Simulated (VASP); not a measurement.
W:

```xyz
2
Lattice="3.1600 0.0000 0.0000 0.0000 3.1600 0.0000 0.0000 0.0000 3.1600" Properties=species:S:1:pos:R:3 pbc="T T T"
W     0.0000    0.0000    0.0000
W     1.5800    1.5800    1.5800
```

| Quantity | Value |
| --- | --- |
| Program | VASP 6.6.1 |
| Task | relaxation of volume and atoms at fixed shape |
| Functional | r2SCAN |
| Potentials or basis | VASP PAW PBE potentials, release 64 (W_sv) |
| Cutoff | 550 eV |
| k mesh | 7 × 7 × 7 |
| Occupations | fermi-dirac, width 0.05 eV |
| Spin | no spin polarisation |

At the start: pressure 4.8 GPa; volume 15.78 Å³/atom.

Task: How do energy, volume and symmetry change on relaxing?

Result: Over 3 steps the energy falls by 3.4 meV/atom and the volume is 16.01 Å³/atom (+1.5 %); space group Im-3m (No. 229, to 0.1 Å) before and after.

Step by step:
| step | energy change (eV) | largest force (eV/Å) | pressure (GPa) | volume (Å³) |
| --- | --- | --- | --- | --- |
| 1 | 0.0000 | 0.0000 | 4.83 | 31.55 |
| 2 | 0.0815 | 0.0000 | -15.36 | 33.78 |
| 3 | -0.0069 | 0.0000 | -0.10 | 32.03 |

Final structure:
```
CELL_PARAMETERS angstrom
3.17572 0.00000 0.00000
0.00000 3.17572 0.00000
0.00000 0.00000 3.17572
ATOMIC_POSITIONS crystal
W 0.00000 0.00000 0.00000
W 0.50000 0.50000 0.50000
```

Caveat: the PAW data sets were made with another functional, which shifts forces and pressure a little.

Time and hardware: the r2SCAN cell relaxation behind this (2 atoms in its input) needed 3.5 min on one MPI rank of Intel Xeon 8481C. The command was `mpirun -np 1 vasp_std > vasp.out`. The host was shared with other jobs, which can slow a run.
